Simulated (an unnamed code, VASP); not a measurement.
## One calculation of Te2Mo, two programs

The input INCAR:

```
SYSTEM = Te2Mo
ALGO = Normal
EDIFF = 1E-6
ENCUT = 520
GGA = CA
ISIF = 2
ISMEAR = 0
LASPH = .True.
LCHARG = .False.
LREAL = .False.
LWAVE = .False.
NBANDS = 20
NELM = 60
PREC = Accurate
SIGMA = 0.05
```

The input KPOINTS:

```
k-points
0
Gamma
  12 12 2
  0 0 0
```

The input POSCAR:

```
Te2Mo
1.0
    3.5602328140      0.0000000000      0.0000000000
   -1.7801164070      3.0832520603      0.0000000000
    0.0000000000      0.0000000000     17.5240578200
Te Mo
2 1
Direct
    0.3333333333      0.6666666667      0.8978554500
    0.3333333333      0.6666666667      0.1021445500
   -0.0561761015      0.0000000000      0.0000000000
```

Input for the unnamed code:

```yaml
crystal:
  lattice:
    - [3.560232814, 0.0, 0.0]
    - [-1.780116407, 3.0832520603, 0.0]
    - [0.0, 0.0, 17.52405782]
  atoms:
    - { symbol: Te, position: [0.3333333333, 0.6666666667, 0.89785545] }
    - { symbol: Te, position: [0.3333333333, 0.6666666667, 0.10214455] }
    - { symbol: Mo, position: [-0.0561761015, 0.0, 0.0] }
basis:
  ecutwfc: 420
kpoints:
  mp_grid: { grid: [12, 12, 2] }
hamiltonian:
  xc: lda
scf:
  occupations: { method: gaussian, width: 0.05 }
output:
  forces: true
  stress: true
  eigenvalues: true
  write_density: true
  write_potential: true
  elf: true
  volumetric_format: npy
```

Alike in both runs: task single point; functional LDA; k mesh 12 × 12 × 2; occupations gaussian, width 0.05 eV; no spin polarisation.

|  | VASP | unnamed code |
| --- | --- | --- |
| version | VASP 6.6.1 | unnamed code |
| potentials or method | VASP PAW LDA potentials, release 64 (Te, Mo_sv) | scalar-relativistic, plane waves, PAW |
| plane-wave cutoff (eV) | 520 | 420 |
| valence electrons in the cell | 26 | 46 |

```csv
,VASP,unnamed code,unnamed code less VASP
gap on the k mesh at the Fermi level (eV),0.95,0.95,+0.008
least direct gap on the mesh (eV),1.03,1.03,0.000
rms of the force components (eV/Å),1.085,1.083,-0.0019
```

LDA's correlation is that of Perdew and Zunger in VASP and of Perdew and Wang (1992) in the unnamed code. Atom by atom the forces differ by 0.025 eV/Å (rms over components). VASP's potentials hold 26 valence electrons a cell and the unnamed code's 46, so a difference there can come from the potentials and not from the codes. The unnamed code's warnings: xc potential rough in thin density.

Neither program's run includes spin-orbit coupling.

Time and hardware:

- unnamed code: 93 s of wall time on 1 thread of an AMD EPYC 7R43 (Zen 3), started by `dft run input.yaml --threads 1 --pin off --max-ram 2560MiB --backend cpu --events-out ev --progress --plain --runs-dir out`.

Each run was timed once on a shared host, so it is rough. A time includes anything else that the run computed. The unnamed code was a development build.
